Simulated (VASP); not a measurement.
# FeGe (P2_13) in VASP: single point with PBE+U

Aim: the single point of FeGe with PBE+U.

Everything below comes from runs of VASP 6.6.1. Logs are shortened: lines on timing, memory, paths and dates and some standing lists are left out, and cuts for length are marked.

**1. The cell of the first run**

Symmetry: P2_13, No. 198, cubic system. The conventional cell has a = 4.663 Å, b = 4.663 Å, c = 4.663 Å, α = 90.00°, β = 90.00°, γ = 90.00°. Within 3.1 Å of Ge (site symmetry 3) lie 7 Fe at 2.37 to 2.63 Å and 6 Ge at 2.89 Å. Fe (site symmetry 3) has 7 Ge at 2.37 to 2.63 Å and 6 Fe at 2.86 Å within 3.1 Å.

**2. Single point, PBE+U**

INCAR reads:

```
SYSTEM = FeGe
  PREC = Accurate
  ENCUT = 690
  EDIFF = 1E-6
  ISMEAR = 0
  SIGMA = 0.0321
  LREAL = .False.
  LASPH = .True.
  NELM = 200
  ALGO = Normal
  ISIF = 2
  LWAVE = .False.
  LCHARG = .False.
  LMAXMIX = 4
  LDAU = .True.
  LDAUTYPE = 2
  LDAUL = -1 2
  LDAUU = 0 8
  LDAUJ = 0 0
  LDAUPRINT = 1
  GGA = PE
  NBANDS = 70
  GGA_COMPAT = .False.
```

KPOINTS reads:

```
regular mesh
0
Gamma
  4 4 4
  0 0 0
```

POSCAR reads:

```
FeGe
1.0
    4.6634920000      0.0000000000      0.0000000000
    0.0000000000      4.6634920000      0.0000000000
    0.0000000000      0.0000000000      4.6634920000
Ge Fe
4 4
Direct
    0.8420000000      0.8420000000      0.8420000000
    0.6580000000      0.1580000000      0.3420000000
    0.3420000000      0.6580000000      0.1580000000
    0.1580000000      0.3420000000      0.6580000000
    0.1350000000      0.1350000000      0.1350000000
    0.3650000000      0.8650000000      0.6350000000
    0.6350000000      0.3650000000      0.8650000000
    0.8650000000      0.6350000000      0.3650000000
```

Potentials or basis: VASP PAW PBE potentials, release 64 (Ge_d, Fe_sv).

Command:

```
$ cat potpaw_PBE.64/Ge_d/POTCAR potpaw_PBE.64/Fe_sv/POTCAR > POTCAR
$ mpirun -np 1 vasp_std > vasp.out
```

OUTCAR:

```text
SYSTEM = FeGe
   PREC = Accurate
   ENCUT = 690
   EDIFF = 1E-6
   ISMEAR = 0
   LREAL = .False.
   LASPH = .True.
   NELM = 200
   ISIF = 2
   GGA = PE

 ion  position               nearest neighbor table
   1  0.842  0.842  0.842-   5 2.37   6 2.43   7 2.43   8 2.43   7 2.63   8 2.63   6 2.63   3 2.89
                             4 2.89   2 2.89   2 2.89   4 2.89   3 2.89
   2  0.658  0.158  0.342-   6 2.37   5 2.43   7 2.43   8 2.43   7 2.63   8 2.63   5 2.63   1 2.89
                             1 2.89   3 2.89   3 2.89   4 2.89   4 2.89
   3  0.342  0.658  0.158-   7 2.37   6 2.43   5 2.43   8 2.43   8 2.63   6 2.63   5 2.63   1 2.89
                             4 2.89   2 2.89   2 2.89   4 2.89   1 2.89
   4  0.158  0.342  0.658-   8 2.37   6 2.43   7 2.43   5 2.43   6 2.63   5 2.63   7 2.63   1 2.89
                             3 2.89   2 2.89   1 2.89   2 2.89   3 2.89
   5  0.135  0.135  0.135-   1 2.37   2 2.43   3 2.43   4 2.43   3 2.63   4 2.63   2 2.63
   6  0.365  0.865  0.635-   2 2.37   1 2.43   3 2.43   4 2.43   3 2.63   4 2.63   1 2.63
   7  0.635  0.365  0.865-   3 2.37   2 2.43   1 2.43   4 2.43   4 2.63   2 2.63   1 2.63
   8  0.865  0.635  0.365-   4 2.37   2 2.43   3 2.43   1 2.43   2 2.63   1 2.63   3 2.63

  LATTYP: Found a simple cubic cell.
 ALAT       =     4.6634920000

  Lattice vectors:

 A1 = (   4.6634920000,   0.0000000000,   0.0000000000)
 A2 = (   0.0000000000,   4.6634920000,   0.0000000000)
 A3 = (   0.0000000000,   0.0000000000,   4.6634920000)

Analysis of symmetry for initial positions (statically):
=====================================================================
 Subroutine PRICEL returns:
 Original cell was already a primitive cell.

 Routine SETGRP: Setting up the symmetry group for a
 simple cubic supercell.

 Subroutine GETGRP returns: Found 12 space group operations
 (whereof  3 operations were pure point group operations)
 out of a pool of 48 trial point group operations.

The static configuration has the point symmetry C_3 .
 The point group associated with its full space group is T   .

Analysis of symmetry for dynamics (positions and initial velocities):
=====================================================================
 Subroutine PRICEL returns:
 Original cell was already a primitive cell.

 Routine SETGRP: Setting up the symmetry group for a
 simple cubic supercell.

 Subroutine GETGRP returns: Found 12 space group operations
 (whereof  3 operations were pure point group operations)
 out of a pool of 48 trial point group operations.

The dynamic configuration has the point symmetry C_3 .
 The point group associated with its full space group is T   .

 Subroutine INISYM returns: Found 12 space group operations
 (whereof  3 operations are pure point group operations),
 and found     1 'primitive' translations

----------------------------------------------------------------------------------------

                                     Primitive cell

  volume of cell :     101.4224

  direct lattice vectors                    reciprocal lattice vectors
     4.663492000  0.000000000  0.000000000     0.214431589  0.000000000  0.000000000
     0.000000000  4.663492000  0.000000000     0.000000000  0.214431589  0.000000000
     0.000000000  0.000000000  4.663492000     0.000000000  0.000000000  0.214431589

  length of vectors
     4.663492000  4.663492000  4.663492000     0.214431589  0.214431589  0.214431589

  position of ions in fractional coordinates (direct lattice)
     0.842000000  0.842000000  0.842000000
     0.658000000  0.158000000  0.342000000
     0.342000000  0.658000000  0.158000000
     0.158000000  0.342000000  0.658000000
     0.135000000  0.135000000  0.135000000
[... 56 lines left out ...]
   total plane-waves  NPLWV =  64000
   dimension x,y,z NGX =    40 NGY =   40 NGZ =   40
   dimension x,y,z NGXF=    80 NGYF=   80 NGZF=   80
   ions per type =               4   4
   NGX,Y,Z   is equivalent  to a cutoff of  14.26, 14.26, 14.26 a.u.
   NGXF,Y,Z  is equivalent  to a cutoff of  28.52, 28.52, 28.52 a.u.
 SYSTEM =  FeGe
   PREC   = accura    normal or accurate (medium, high low for compatibility)
   ISTART =      0    job   : 0-new  1-cont  2-samecut
   ICHARG =      2    charge: 1-file 2-atom 10-const
   ISPIN  =      1    spin polarized calculation?
   LNONCOLLINEAR =      F non collinear calculations
   LSORBIT =      F    spin-orbit coupling
   LASPH  =      T    aspherical Exc in radial PAW
   ENCUT  =  690.0 eV  50.71 Ry    7.12 a.u.   9.99  9.99  9.99*2*pi/ulx,y,z
   NELM   =    200;   NELMIN=  2; NELMDL= -5     # of ELM steps
   EDIFF  = 0.1E-05   stopping-criterion for ELM
   LREAL  =      F    real-space projection
   EDIFFG = 0.1E-04   stopping-criterion for IOM
   NSW    =      0    number of steps for IOM
   IBRION =     -1    ionic relax: 0-MD 1-quasi-New 2-CG
   NFREE  =      0    steps in history (QN), initial steepest desc. (CG)
   ISIF   =      2    stress and relaxation
   ISYM   =      2    0-nonsym 1-usesym 2-fastsym
   POTIM  = 0.5000    time-step for ionic-motion
   TEBEG  =    0.0;   TEEND  =   0.0 temperature during run
   PSTRESS=    0.0 pullay stress
   NELECT =     120.0000    total number of electrons
   NUPDOWN=      -1.0000    fix difference up-down
   EMIN   =  10.00;   EMAX   =-10.00  energy-range for DOS
   EFERMI =   0.00;   METHOD = LEGACY
   ISMEAR =     0;   SIGMA  =   0.03  broadening in eV -4-tet -1-fermi 0-gaus
   EFERMI_NEDOS =   21; number of points for ismear=-14 and -15
   IALGO  =     38    algorithm
   IMIX   =      4    mixing-type and parameters
     AMIX     =   0.40;   BMIX     =  1.00
     AMIX_MAG =   1.60;   BMIX_MAG =  1.00
  volume/ion in A,a.u.               =      12.68        85.55
  Fermi-wavevector in a.u.,A,eV,Ry     =   1.731506  3.272072 40.791806  2.998113
  Thomas-Fermi vector in A             =   2.805859
   LORBIT       =      0    0 simple, 1 ext, 2 COOP (PROOUT), +10 PAW based schemes
 LDA+U is selected, type is set to LDAUTYPE =  2
   angular momentum for each species LDAUL =    -1    2
   U (eV)           for each species LDAUU =   0.0  8.0
   J (eV)           for each species LDAUJ =   0.0  0.0
   GGA     = PE    functional components
   LHFCALC =     F    Hartree Fock is set to
   AEXX    =    0.0000 exact exchange contribution
   IVDW    =     0    specifies the selected vdW correction
   LEPSILON=     F    determine dielectric tensor
   LRPA    =     F    only Hartree local field effects (RPA)
 non-spin polarized calculation
 Gauss-broadening in eV      SIGMA  =   0.03
  energy-cutoff  :      690.00
  volume of cell :      101.42
 maximum number of plane-waves:      4224
   NGX = 19   NGY = 19   NGZ = 19

atom =   5  type =  2  l = 2

 onsite density matrix

spin component  1
[... 116 lines left out ...]
  o =  0.2589  v =  0.5197 -0.6208  0.1381 -0.1011 -0.5614  0.0000  0.0000  0.0000  0.0000  0.0000      0.0000  0.0000  0.0000  0.0000  0.0000  0.0000  0.0000  0.0000  0.0000  0.0000
  o =  0.2589  v =  0.0000  0.0000  0.0000  0.0000  0.0000  0.5197 -0.6208  0.1381 -0.1011 -0.5614      0.0000  0.0000  0.0000  0.0000  0.0000  0.0000  0.0000  0.0000  0.0000  0.0000
  o =  0.2589  v = -0.4168 -0.2417 -0.5614 -0.6585 -0.1381  0.0000  0.0000  0.0000  0.0000  0.0000      0.0000  0.0000  0.0000  0.0000  0.0000  0.0000  0.0000  0.0000  0.0000  0.0000
  o =  0.2589  v =  0.0000  0.0000  0.0000  0.0000  0.0000 -0.4168 -0.2417 -0.5614 -0.6585 -0.1381      0.0000  0.0000  0.0000  0.0000  0.0000  0.0000  0.0000  0.0000  0.0000  0.0000
  o =  0.7848  v =  0.5774  0.5774  0.0000 -0.5774 -0.0000  0.0000  0.0000  0.0000  0.0000  0.0000      0.0000  0.0000  0.0000  0.0000  0.0000  0.0000  0.0000  0.0000  0.0000  0.0000
  o =  0.7848  v =  0.0000  0.0000  0.0000  0.0000  0.0000  0.5774  0.5774  0.0000 -0.5774 -0.0000      0.0000  0.0000  0.0000  0.0000  0.0000  0.0000  0.0000  0.0000  0.0000  0.0000
  o =  0.7858  v =  0.0000  0.0000  0.0000  0.0000  0.0000  0.3564 -0.4463 -0.1636 -0.0899  0.7994      0.0000  0.0000  0.0000  0.0000  0.0000  0.0000  0.0000  0.0000  0.0000  0.0000
  o =  0.7858  v =  0.3564 -0.4463 -0.1636 -0.0899  0.7994  0.0000  0.0000  0.0000  0.0000  0.0000      0.0000  0.0000  0.0000  0.0000  0.0000  0.0000  0.0000  0.0000  0.0000  0.0000
  o =  0.7858  v =  0.0000  0.0000  0.0000  0.0000  0.0000  0.3096  0.1538 -0.7994  0.4634 -0.1636      0.0000  0.0000  0.0000  0.0000  0.0000  0.0000  0.0000  0.0000  0.0000  0.0000
  o =  0.7858  v =  0.3096  0.1538 -0.7994  0.4634 -0.1636  0.0000  0.0000  0.0000  0.0000  0.0000      0.0000  0.0000  0.0000  0.0000  0.0000  0.0000  0.0000  0.0000  0.0000  0.0000

 number of electron     120.0000035 magnetization

 Free energy of the ion-electron system (eV)
  ---------------------------------------------------
  ext. energy  EPLUGINS =         0.00000000
  ---------------------------------------------------
  free energy    TOTEN  =       -17.26427537 eV

  energy without entropy =      -17.26427537  energy(sigma->0) =      -17.26427537

 E-fermi :  11.0920     XC(G=0): -13.2097

 val. band max:       10.8875453724   @ k =   0.2500   0.2500   0.2500
 cond. band min:      12.1714998042   @ k =   0.2500   0.0000   0.0000
 fundamental gap:      1.2839544318
 Fermi energy:        11.0920158501

 k-point     1 :       0.0000    0.0000    0.0000
  band No.  band energies     occupation
      1     -75.4493      2.00000
      2     -75.4392      2.00000
      3     -75.4392      2.00000
      4     -75.4392      2.00000
      5     -42.0003      2.00000
      6     -42.0003      2.00000
[... 792 lines left out ...]
     69      16.4974      0.00000
     70      16.4974      0.00000

------------------------ aborting loop because EDIFF is reached ----------------------------------------

  FORCE on cell =-STRESS in cart. coord.  units (eV):
  Direction    XX          YY          ZZ          XY          YZ          ZX
  --------------------------------------------------------------------------------------
  -------------------------------------------------------------------------------------
  Total        4.7653503      4.7653503      4.7653503     -0.0000000      0.0000000      0.0000000
  in kB       75.2786292     75.2786292     75.2786292     -0.0000000      0.0000000      0.0000000
  external PRESSURE =      75.2786292 kB  Pullay stress =       0.0000000 kB

 VOLUME and BASIS-vectors are now :
 -----------------------------------------------------------------------------
  energy-cutoff  :      690.00
  volume of cell :      101.42
      direct lattice vectors                 reciprocal lattice vectors
     4.663492000  0.000000000  0.000000000     0.214431589  0.000000000  0.000000000
     0.000000000  4.663492000  0.000000000     0.000000000  0.214431589  0.000000000
     0.000000000  0.000000000  4.663492000     0.000000000  0.000000000  0.214431589

 POSITION                                       TOTAL-FORCE (eV/Angst)
 -----------------------------------------------------------------------------------
      3.92666      3.92666      3.92666         0.044078      0.044078      0.044078
      3.06858      0.73683      1.59491        -0.044078     -0.044078      0.044078
      1.59491      3.06858      0.73683         0.044078     -0.044078     -0.044078
      0.73683      1.59491      3.06858        -0.044078      0.044078     -0.044078
      0.62957      0.62957      0.62957         0.556395      0.556395      0.556395
      1.70217      4.03392      2.96132        -0.556395     -0.556395      0.556395
      2.96132      1.70217      4.03392         0.556395     -0.556395     -0.556395
      4.03392      2.96132      1.70217        -0.556395      0.556395     -0.556395
 -----------------------------------------------------------------------------------
    total drift:                               -0.000006     -0.000004      0.000000

  FREE ENERGIE OF THE ION-ELECTRON SYSTEM (eV)
  ---------------------------------------------------
  free  energy   TOTEN  =       -17.2642753724 eV

  energy  without entropy=      -17.2642753724  energy(sigma->0) =      -17.26427537
```

Run time: 3.7 min. Hardware: 1 thread of AMD EPYC 7R13 (Zen 3), shared host; peak memory 0.26 GiB.

What came out:

```yaml
Free_energy: -17.2643 eV
Pressure: 7.5 GPa
Largest_force: 0.964 eV/Å
Band_gap_on_the_k_mesh: 1.28 eV (least direct gap 1.47 eV)
```

Forces on the atoms (eV/Å):
```
Ge   0.044  0.044  0.044
Ge  -0.044 -0.044  0.044
Ge   0.044 -0.044 -0.044
Ge  -0.044  0.044 -0.044
Fe   0.556  0.556  0.556
Fe  -0.556 -0.556  0.556
Fe   0.556 -0.556 -0.556
Fe  -0.556  0.556 -0.556
```

Eigenvalues of the final occupation matrices:
| site | spin | trace | eigenvalues |
| --- | --- | --- | --- |
| site 5 d | 1 | 2.87 | 0.26 0.26 0.78 0.79 0.79 |
| site 5 d | 2 | 2.87 | 0.26 0.26 0.78 0.79 0.79 |
| site 6 d | 1 | 2.87 | 0.26 0.26 0.78 0.79 0.79 |
| site 6 d | 2 | 2.87 | 0.26 0.26 0.78 0.79 0.79 |
| site 7 d | 1 | 2.87 | 0.26 0.26 0.78 0.79 0.79 |
| site 7 d | 2 | 2.87 | 0.26 0.26 0.78 0.79 0.79 |
| site 8 d | 1 | 2.87 | 0.26 0.26 0.78 0.79 0.79 |
| site 8 d | 2 | 2.87 | 0.26 0.26 0.78 0.79 0.79 |

Caveat: the cell stands under pressure; the U is typed as a test and isn't derived for this compound. A k mesh can miss the band edges.
